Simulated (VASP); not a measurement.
Wanted: the native input for a VASP 6.6.1 run.

- Task: single point
- Functional: r2SCAN
- Potentials or basis: VASP PAW PBE potentials, release 64 (Li_sv, O)
- Cutoff: 520 eV
- k mesh: 8 × 8 × 8
- Occupations: gaussian, width 0.05 eV
- Spin: no spin polarisation
- Dipole correction: no
- Further INCAR settings: ALGO = Normal; EDIFF = 1e-06; NBANDS = 13

Crystal: Li2O.

```
Li O
1.0
     0.00000    2.37879    2.24022
     2.37879    0.00000    2.24022
     2.37879    2.37879    0.00000
Li O
2 1
Direct
  0.25000 0.25000 0.25000
  0.75000 0.75000 0.75000
  0.00000 0.00000 0.00000
```

This cell differs from its parent crystal: strain +0.030 along x and y, -0.030 along z.

One way to write it, as run:

POSCAR

```
Li2O
1.0
    0.0000000000      2.3787850000      2.2402150000
    2.3787850000      0.0000000000      2.2402150000
    2.3787850000      2.3787850000      0.0000000000
Li O
2 1
Direct
    0.2500000000      0.2500000000      0.2500000000
    0.7500000000      0.7500000000      0.7500000000
    0.0000000000      0.0000000000      0.0000000000
```

INCAR.step1

```
ALGO = Normal ; EDIFF = 1E-4
ENCUT = 520 ; GGA = PE
ISMEAR = 0 ; LASPH = T
LCHARG = F ; LREAL = F
LWAVE = T ; NBANDS = 13
NELM = 100 ; PREC = Accurate
SIGMA = 0.05
```

INCAR.step2

```
ALGO = Normal ; EDIFF = 1E-6
ENCUT = 520 ; ISIF = 2
ISMEAR = 0 ; ISTART = 1
LASPH = T ; LCHARG = T
LELF = T ; LMIXTAU = T
LREAL = F ; LVHAR = T
LWAVE = F ; METAGGA = R2SCAN
NBANDS = 13 ; NELM = 100
PREC = Accurate ; SIGMA = 0.05
```

KPOINTS

```
k-points
0
Gamma
  8 8 8
```

Potentials or basis: VASP PAW PBE potentials, release 64 (Li_sv, O).

The run is started by

```sh
$ cat potpaw_PBE.64/Li_sv/POTCAR potpaw_PBE.64/O/POTCAR > POTCAR
$ cp INCAR.step1 INCAR
$ mpirun -np 1 vasp_std > vasp.out
$ cp INCAR.step2 INCAR
$ mpirun -np 1 vasp_std > vasp.out
```

It gave:

```
Band gap on the k mesh : 5.40 eV, indirect (least direct gap 5.75 eV)
```

Caveat: the cell differs from its parent crystal (strain +0.030 along x and y, -0.030 along z).

It took 43 s on 1 thread of Intel(R) Xeon(R) Platinum 8488C (Sapphire Rapids), with other jobs on the host, peak memory 0.14 GiB.
